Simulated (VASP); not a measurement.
# BP: single point with PBE+D3(BJ)

System: BP, a slab with vacuum.

```
B P
1.0
     3.20598    0.00000    0.00000
    -1.60299    2.77646    0.00000
     0.00000    0.00000   17.50000
B P
2 2
Direct
  0.33333 0.66667 0.25714
  0.33333 0.66667 0.44286
  0.66667 0.33333 0.25714
  0.66667 0.33333 0.44286
```

* Program: VASP 6.6.1
* Task: single point
* Functional: PBE
* Dispersion: D3(BJ)
* Potentials or basis: VASP PAW PBE potentials, release 64 (B, P)
* Cutoff: 420 eV
* k mesh: 9 × 9 × 1
* Occupations: gaussian, width 0.05 eV
* Spin: no spin polarisation

```json
{
 "Largest force": "0.487 eV/Å",
 "Band gap on the k mesh": "0.31 eV (least direct gap 0.47 eV)",
 "Dispersion energy per atom": "-0.191 eV"
}
```

Forces on the atoms (eV/Å):
```
B    0.000  0.000 -0.311
B    0.000  0.000  0.311
P    0.000  0.000 -0.487
P    0.000  0.000  0.487
```

Levels at points of the mesh, in eV from the valence-band top:
```
           k point  band 6  band 7  band 8  band 9  band 10  band 11
(0.00, 0.00, 0.00)   -1.96   -1.79   -1.79    3.71     4.28     4.28
```

Wall time 29 s on 1 thread of Intel(R) Xeon(R) Processor (Emerald Rapids) (shared host), peak memory 0.25 GiB.

Caveat: semilocal functionals underestimate gaps, and a narrow one can read as zero.
